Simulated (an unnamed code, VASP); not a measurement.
TiAl2 in VASP and in the unnamed code

The input POSCAR:

```
TiAl2
1.0
    1.9616879852     -6.0238295749      0.0000000000
    1.9616879852      6.0238295749      0.0000000000
    0.0000000000      0.0000000000      3.9887506513
Ti Al
2 4
Direct
    0.6560065877      0.3439934123      0.0000000000
    0.3439934123      0.6560065877      0.0000000000
    0.0000000000      0.0000000000      0.0000000000
    0.8266987087      0.1733012913      0.5000000000
    0.1733012913      0.8266987087      0.5000000000
    0.5000000000      0.5000000000      0.5000000000
```

INCAR.step1

```
SYSTEM = TiAl2
ALGO = Normal
EDIFF = 1E-4
ENCUT = 600
GGA = PE
ISMEAR = 0
LASPH = .True.
LCHARG = .False.
LREAL = .False.
LWAVE = .True.
NELM = 100
PREC = Accurate
SIGMA = 0.1
```

The input INCAR.step2:

```
SYSTEM = TiAl2
ALGO = Normal
EDIFF = 1E-6
EDIFFG = -0.04
ENCUT = 600
IBRION = 2
ISIF = 3
ISMEAR = 0
ISTART = 1
LASPH = .True.
LCHARG = .False.
LMIXTAU = .True.
LREAL = .False.
LWAVE = .False.
METAGGA = R2SCAN
NELM = 100
NSW = 90
PREC = Accurate
SIGMA = 0.1
```

KPOINTS

```
k-points
0
Gamma
  6 6 4
  0 0 0
```

Input for the unnamed code:

```yaml
crystal:
  lattice:
    - [1.9616879852, -6.0238295749, 0.0]
    - [1.9616879852, 6.0238295749, 0.0]
    - [0.0, 0.0, 3.9887506513]
  atoms:
    - { symbol: Ti, position: [0.6560065877, 0.3439934123, 0.0] }
    - { symbol: Ti, position: [0.3439934123, 0.6560065877, 0.0] }
    - { symbol: Al, position: [0.0, 0.0, 0.0] }
    - { symbol: Al, position: [0.8266987087, 0.1733012913, 0.5] }
    - { symbol: Al, position: [0.1733012913, 0.8266987087, 0.5] }
    - { symbol: Al, position: [0.5, 0.5, 0.5] }
basis:
  ecutwfc: 500
kpoints:
  mp_grid: { grid: [6, 6, 4] }
hamiltonian:
  xc: r2scan
scf:
  occupations: { method: gaussian, width: 0.1 }
  lower_state_search: "off"
output:
  forces: true
  stress: true
  eigenvalues: true
relax:
  adjacent_minimum: "off"
  f_tol: 0.04
  max_steps: 70
  cell: { stress_tol: 0.4 }
```

Alike in both runs: task relaxation of cell and atoms; functional r2SCAN; k mesh 6 × 6 × 4; occupations gaussian, width 0.1 eV; no spin polarisation.

```csv
,VASP,unnamed code
version,VASP 6.6.1,unnamed code
potentials or method,"VASP PAW PBE potentials, release 64 (Ti_sv, Al)","scalar-relativistic, plane waves, PAW"
plane-wave cutoff (eV),600,500
valence electrons in the cell,36,36
```

The unnamed code gave:

| Property | Result |
| --- | --- |
| gap on the k mesh at the Fermi level, each at its own relaxed structure (eV) | none |
| relaxed volume (Å³/atom) | 15.72 |
| relaxed length of the cell vector where the two differ most in proportion (Å) | 6.330 |

Question: Estimate VASP's values.

Answer: gap on the k mesh at the Fermi level, each at its own relaxed structure (eV): none; relaxed volume (Å³/atom): 15.75; relaxed length of the cell vector where the two differ most in proportion (Å): 6.337.

VASP's potentials were made for PBE, not for r2SCAN. A gap of «none» marks a metal or a gap that the smearing closes.

The k mesh is coarse, so the values compare programs but aren't converged.

Run times:

|  | VASP | unnamed code |
| --- | --- | --- |
| wall time | not given | 59 s |
| run on | 1 core | 1 thread |
| processor | AMD EPYC 9R45 (Zen 5) | Intel Xeon Platinum 8259CL (Skylake/Cascade Lake) |
| launch command | `mpirun -np 1 vasp_std > vasp.out` | `dft run input.yaml --threads 1 --pin off --max-ram 2560MiB --backend cpu --events-out ev --progress --plain --runs-dir out` |

Each run was timed once on a shared host, so it is rough. The unnamed code's time covers its whole relaxation, of 4 steps. The unnamed code was a development build.
